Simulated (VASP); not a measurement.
Set up this calculation in VASP 6.6.1, as the native input.

- Task: electric field gradients
- Functional: r2SCAN
- Potentials or basis: VASP PAW PBE potentials, release 64 (Nb_sv, Sb)
- Cutoff: 520 eV
- k mesh: 10 × 10 × 10
- Occupations: fermi-dirac, width 0.05 eV
- Spin: no spin polarisation
- Dipole correction: no
- Further INCAR settings: ALGO = Normal; EDIFF = 1e-08; NBANDS = 16

The system is NbSb (zincblende type).

```xyz
2
Lattice="0.0000 3.1884 3.1884 3.1884 0.0000 3.1884 3.1884 3.1884 0.0000" Properties=species:S:1:pos:R:3 pbc="T T T"
Nb    0.0000    0.0000    0.0000
Sb    1.5942    1.5942    1.5942
```

The input as run:

POSCAR

```
NbSb
1.0
    0.0000000000      3.1884479748      3.1884479748
    3.1884479748      0.0000000000      3.1884479748
    3.1884479748      3.1884479748      0.0000000000
Nb Sb
1 1
Direct
    0.0000000000      0.0000000000      0.0000000000
    0.2500000000      0.2500000000      0.2500000000
```

INCAR.step1

```
SYSTEM = NbSb
ALGO = Normal
EDIFF = 1E-4
ENCUT = 520
GGA = PE
ISMEAR = -1
LASPH = .TRUE.
LCHARG = .FALSE.
LREAL = .FALSE.
LWAVE = .TRUE.
NBANDS = 16
NELM = 60
PREC = Accurate
SIGMA = 0.05
```

INCAR.step2

```
SYSTEM = NbSb
ALGO = Normal
EDIFF = 1E-8
ENCUT = 520
ISIF = 2
ISMEAR = -1
ISTART = 1
LASPH = .TRUE.
LCHARG = .FALSE.
LEFG = .TRUE.
LMIXTAU = .TRUE.
LREAL = .FALSE.
LWAVE = .FALSE.
METAGGA = R2SCAN
NBANDS = 16
NELM = 60
PREC = Accurate
SIGMA = 0.05
```

KPOINTS

```
k-points
0
G
  10 10 10
  0 0 0
```

Potentials or basis: VASP PAW PBE potentials, release 64 (Nb_sv, Sb).

The run is started by

```bash
$ cat potpaw_PBE.64/Nb_sv/POTCAR potpaw_PBE.64/Sb/POTCAR > POTCAR
$ cp INCAR.step1 INCAR
$ mpirun -np 1 vasp_std > vasp.out
$ cp INCAR.step2 INCAR
$ mpirun -np 1 vasp_std > vasp.out
```

It gave:

- Pressure: -3.3 GPa
- Band gap on the k mesh: zero (bands 9 and 10 overlap by 0.32 eV)
- Largest electric field gradient by atom: under 0.05 V/Å² on every atom

Caveat: the cell stands under tension; the PAW data sets were made with another functional, which shifts forces and pressure a little; spin-orbit coupling is left out, which moves the levels of the heavy elements.

It took 120 s on 1 thread of Intel(R) Xeon(R) 6975P-C (Granite Rapids) (shared host), peak memory 0.25 GiB.
